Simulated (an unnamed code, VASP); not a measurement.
**One calculation of Te2Mo, two programs**

```xyz
12
Lattice="6.3300 0.0000 0.0000 0.0000 3.4690 0.0000 -0.9468 0.0000 13.8276" Properties=species:S:1:pos:R:3 pbc="T T T"
Te    5.4013    2.6018    8.3588
Te   -0.0181    0.8672    5.4688
Te    4.9099    0.8672   11.7728
Te    0.4733    2.6018    2.0548
Te    1.7550    2.6018   12.3826
Te    3.6282    0.8672    1.4450
Te    2.1916    0.8672    8.9658
Te    3.1917    2.6018    4.8618
Mo    4.2299    2.6018   13.7253
Mo    1.1533    0.8672    0.1023
Mo    3.8493    0.8672    6.8225
Mo    1.5339    2.6018    7.0051
```

Alike in both runs: functional PBE; k mesh 3 × 6 × 2; occupations fermi-dirac, width 0.05 eV; no spin polarisation.

|  | VASP | unnamed code |
| --- | --- | --- |
| version | VASP 6.6.1 | unnamed code |
| potentials or method | VASP PAW PBE potentials, release 64 (Te, Mo_sv) | unnamed-code PAW |
| plane-wave cutoff (eV) | 520 | 420 |
| valence electrons in the cell | 104 | 184 |
| task | single point | band structure |

|  | VASP | unnamed code | unnamed code less VASP |
| --- | --- | --- | --- |
| gap on the k mesh at the Fermi level (eV) | none | none | - |
| pressure (GPa) | 2.6 | 2.5 | 0.00 |
| traceless stress, the component that is largest in VASP (GPa) | -0.16 | -0.14 | +0.017 |
| rms of the force components (eV/Å) | 0.083 | 0.083 | -0.0003 |

Atom by atom the forces differ by 0.006 eV/Å (rms over components). A gap of «none» marks a metal or a gap that the smearing closes. VASP's potentials hold 104 valence electrons a cell and the unnamed code's 184, so a difference there can come from the potentials and not from the codes.

Spin-orbit coupling is off throughout.

How long it took:

- unnamed code: 35 s of wall time on 4 threads of an Arm Neoverse V2, started by `dft run input.yaml --threads 4 --pin off --max-ram 11264MiB --backend cpu --events-out ev --progress --plain --runs-dir out`.

Each time is that of a single run on a shared host, so it is rough. A run may also have computed things that aren't shown. The unnamed code was a development build. These times show the scale of the cost.
